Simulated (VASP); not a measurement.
Here is a VASP 6.6.1 calculation.

File INCAR:

```
SYSTEM = WC
PREC = Accurate
ENCUT = 600
EDIFF = 1E-6
ISMEAR = 0
SIGMA = 0.1
LREAL = .False.
LASPH = .True.
NELM = 120
ALGO = Normal
ISIF = 2
LWAVE = .False.
LCHARG = .True.
LELF = .True.
LVHAR = .True.
NBANDS = 16
GGA_COMPAT = .False.
```

The input KPOINTS:

```
regular mesh
0
Gamma
  18 18 14
  0 0 0
```

The input POSCAR:

```
WC
1.0
    2.8839006066      0.0000000000      0.0000000000
   -1.4419503033      2.4975311873      0.0000000000
    0.0000000000      0.0000000000      2.8128817826
W C
1 1
Direct
    0.0000000000      0.0000000000      0.0000000000
    0.3333333333      0.6666666667      0.5000000000
```

Potentials or basis: VASP PAW LDA potentials, release 64 (W_sv, C).

Launch:

```bash
$ cat potpaw_LDA.64/W_sv/POTCAR potpaw_LDA.64/C/POTCAR > POTCAR
$ mpirun -np 1 vasp_std > vasp.out
```

Problem. Predict the pressure.

Solution. 2.5 GPa.

Problem. Estimate the band gap on the k mesh.

Solution. Zero (bands 9 and 10 overlap by 1.26 eV).

Stress tensor (GPa, compression positive):
```
2.30 0.00 0.00
0.00 2.30 0.00
0.00 0.00 2.77
```

Caveat: spin-orbit coupling is left out, which moves the levels of the heavy elements.

The LDA single point behind this (2 atoms in its input) took 99 s of wall time on one MPI rank of AMD EPYC 7R43 (Zen 3). The host was shared, so the time is rough.
